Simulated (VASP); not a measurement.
ZrGe2Pd3, 12 atoms in the cell. Symmetry: P2_1/m, No. 11, monoclinic system. The conventional cell has a = 6.267 Å, b = 4.015 Å, c = 7.840 Å, α = 90.00°, β = 90.65°, γ = 90.00°. Zr (site symmetry m) has 5 Ge at 2.79 to 2.93 Å and 8 Pd at 2.96 to 3.31 Å and 2 Zr at 3.60 Å within 3.7 Å. Ge (site symmetry m) has 6 Pd at 2.50 to 2.77 Å and 3 Zr at 2.79 to 2.87 Å within 3.3 Å. Ge (site symmetry m) has 7 Pd at 2.55 to 2.65 Å and 2 Zr at 2.93 Å and 1 Ge at 3.50 Å within 3.5 Å. Within 3.3 Å of Pd (site symmetry m) lie 4 Ge at 2.50 to 2.58 Å and 5 Pd at 2.94 to 3.09 Å and 3 Zr at 2.96 to 3.12 Å. Within 3.4 Å of Pd (site symmetry m) lie 4 Ge at 2.55 to 2.65 Å and 5 Pd at 2.86 to 3.06 Å and 3 Zr at 2.98 to 3.04 Å. Within 3.5 Å of Pd (site symmetry m) lie 5 Ge at 2.63 to 2.77 Å and 8 Pd at 2.99 to 3.49 Å and 2 Zr at 3.28 to 3.31 Å. 

```yaml
Program: VASP 6.6.1
Task: single point
Functional: PBE
Potentials_or_basis: VASP PAW PBE potentials, release 64 (Zr_sv, Ge_d, Pd)
Cutoff: 500 eV
k_mesh: 4 × 4 × 2
Occupations: gaussian, width 0.1 eV
Spin: no spin polarisation
Dipole_correction: no
Further_INCAR_settings: ALGO = Normal; EDIFF = 1e-06; NBANDS = 82
```

Potentials or basis: VASP PAW PBE potentials, release 64 (Zr_sv, Ge_d, Pd).

Run with:

```bash
$ cat potpaw_PBE.64/Zr_sv/POTCAR potpaw_PBE.64/Ge_d/POTCAR potpaw_PBE.64/Pd/POTCAR > POTCAR
$ mpirun -np 1 vasp_std > vasp.out
```

Hardware: 1 thread of Oxide Virtual Turin-like Processor, on a shared host.

Q: Estimate the wall time of this run.

A: It took 7.7 min on 1 thread of Oxide Virtual Turin-like Processor, on a shared host, peak memory 0.38 GiB. Counts: scf iterations 16, k points 18.
